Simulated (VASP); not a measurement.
Input of a VASP 6.6.1 run:

INCAR

```
ALGO     = Normal         # electronic algorithm
DIPOL    = 0.5 0.5 0.500
EDIFF    = 1E-6           # SCF threshold, eV
ENCUT    = 520            # plane-wave cutoff, eV
GGA      = PE             # functional
IDIPOL   = 3            
ISIF     = 2              # what is computed and relaxed
ISMEAR   = 0              # smearing method
LASPH    = True           # aspherical terms in the spheres
LCHARG   = False          # write CHGCAR
LDIPOL   = True         
LREAL    = False          # projectors in reciprocal space
LWAVE    = False          # write WAVECAR
NBANDS   = 11             # bands
NELM     = 80             # most SCF steps
PREC     = Accurate       # precision mode
SIGMA    = 0.1            # smearing width, eV
```

The input KPOINTS:

```
k-points
0
Gamma
  15 15 1
```

The input POSCAR:

```
Si
1.0
    3.8750000000      0.0000000000      0.0000000000
   -1.9375000000      3.3558484397      0.0000000000
    0.0000000000      0.0000000000     28.0000000000
Si
2
Direct
    0.3333333333      0.6666666667      0.5101964286
    0.6666666667      0.3333333333      0.4898035714
```

Potentials or basis: VASP PAW PBE potentials, release 64 (Si).

Command:

```sh
$ cat potpaw_PBE.64/Si/POTCAR > POTCAR
$ mpirun -np 1 vasp_std > vasp.out
```

What does it give for the band gap on the k mesh?

Zero (filled and empty bands touch).

What does it give for the largest force?

0.306 eV/Å.

Forces on the atoms (eV/Å):
```
Si   0.000  0.000 -0.306
Si   0.000  0.000  0.306
```

Cost: the PBE single point behind this (2 atoms in its input) needed 77 s (wall time) on one MPI rank of AMD EPYC 9R45 (Zen 5). The host was shared, so the time is rough.
